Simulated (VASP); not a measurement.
The system is Au.

```
Au
1.0
     0.00000    2.07619    2.07619
     2.07619    0.00000    2.07619
     2.07619    2.07619    0.00000
Au
1
Direct
  0.00000 0.00000 0.00000
```

| Quantity | Value |
| --- | --- |
| Program | VASP 6.6.1 |
| Task | relaxation of cell and atoms |
| Functional | revPBE |
| Potentials or basis | VASP PAW PBE potentials, release 64 (Au) |
| Cutoff | 500 eV |
| k mesh | 7 × 7 × 7 |
| Occupations | fermi-dirac, width 0.0994 eV |
| Spin | no spin polarisation |

At the start: pressure 2.8 GPa; volume 17.90 Å³/atom.

Question: Where does the relaxation end?

Answer: Over 3 steps the energy falls by 3.1 meV/atom and the volume is 18.27 Å³/atom (+2.1 %); space group Fm-3m (No. 225, to 0.1 Å) before and after.

The path:
```csv
step,energy change (eV),largest force (eV/Å),pressure (GPa),volume (Å³)
1,0.0000,0.0000,2.79,17.90
2,0.0011,0.0000,-2.91,18.72
3,-0.0031,0.0000,0.00,18.27
```

Final structure:
```cif
data_structure
_symmetry_space_group_name_H-M 'P 1'
_symmetry_Int_Tables_number 1
_cell_length_a 2.9563
_cell_length_b 2.9563
_cell_length_c 2.9563
_cell_angle_alpha 60.000
_cell_angle_beta 60.000
_cell_angle_gamma 60.000
_cell_volume 18.27
loop_
_atom_site_label
_atom_site_type_symbol
_atom_site_fract_x
_atom_site_fract_y
_atom_site_fract_z
_atom_site_occupancy
Au1 Au 0.00000 0.00000 0.00000 1
```

Caveat: the k points lie up to 0.37 Å⁻¹ apart in the final cell, too coarse for converged energies and pressures of a metal; the PAW data sets were made with another functional, which shifts forces and pressure a little.

Cost: the revPBE cell relaxation behind this took 8.2 s (wall time) on one MPI rank of Intel Xeon 8481C. Command: `mpirun -np 1 vasp_std > vasp.out`. The host was shared, so the time is rough.
